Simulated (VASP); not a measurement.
Write the native input for VASP 6.6.1 that does the following.

```yaml
Task: single point
Functional: PBE
Potentials_or_basis: VASP PAW PBE potentials, release 64 (Ni, Mo_sv, Pd, Ir, W_sv)
Cutoff: 520 eV
k_mesh: 8 × 8 × 2
Occupations: fermi-dirac, width 0.05 eV
Spin: collinear spin, ferromagnetic start
Starting_moments: "[1.0, 1.0, 0.0, 0.6, 0.0] μB"
Dipole_correction: no
Further_INCAR_settings: ALGO = Normal; EDIFF = 1e-06; NBANDS = 40
```

The structure of NiMoIrPdW lies in POSCAR:

```
NiMoIrPdW
1.0
    2.7266612460      0.0000000000      0.0000000000
   -1.3633306230      2.3613579066      0.0000000000
    0.0000000000      0.0000000000     11.1490966402
Ni Mo Pd Ir W
1 1 1 1 1
Direct
    0.0000000000      0.0000000000      0.7107387800
    0.6666666667      0.3333333333      0.2956955219
    0.6666666667      0.3333333333      0.8979702183
    0.0000000000      0.0000000000      0.1033365390
    0.6666666667      0.3333333333      0.5299389408
```

These files were run (other wordings do the same):

INCAR

```
SYSTEM = NiMoIrPdW
ALGO = Normal
EDIFF = 1E-6
ENCUT = 520
GGA = PE
ISIF = 2
ISMEAR = -1
ISPIN = 2
LASPH = .TRUE.
LCHARG = .FALSE.
LMAXMIX = 4
LORBIT = 11
LREAL = .FALSE.
LWAVE = .FALSE.
MAGMOM = 1 1 0 0.6 0
NBANDS = 40
NELM = 150
PREC = Accurate
SIGMA = 0.05
```

KPOINTS

```
k-points
0
G
  8 8 2
  0 0 0
```

Potentials or basis: VASP PAW PBE potentials, release 64 (Ni, Mo_sv, Pd, Ir, W_sv).

Launch:

```sh
$ cat potpaw_PBE.64/Ni/POTCAR potpaw_PBE.64/Mo_sv/POTCAR potpaw_PBE.64/Pd/POTCAR potpaw_PBE.64/Ir/POTCAR potpaw_PBE.64/W_sv/POTCAR > POTCAR
$ mpirun -np 1 vasp_std > vasp.out
```

It gave:

| Item | Value |
| --- | --- |
| Pressure | 10.3 GPa |
| Largest force | 0.042 eV/Å |
| Net moment | 0.00 μB per cell |
| Valence electrons inside the program's atomic spheres | Ni 9.28; Mo 12.63; Pd 9.58; Ir 8.39; W 12.18 |

Caveat: the cell stands under pressure; the moments typed at the start vanished in this run.

Wall time 2.8 min on 1 thread of Intel(R) Xeon(R) Platinum 8259CL CPU @ 2.50GHz (Skylake/Cascade Lake) (shared host), peak memory 0.28 GiB.
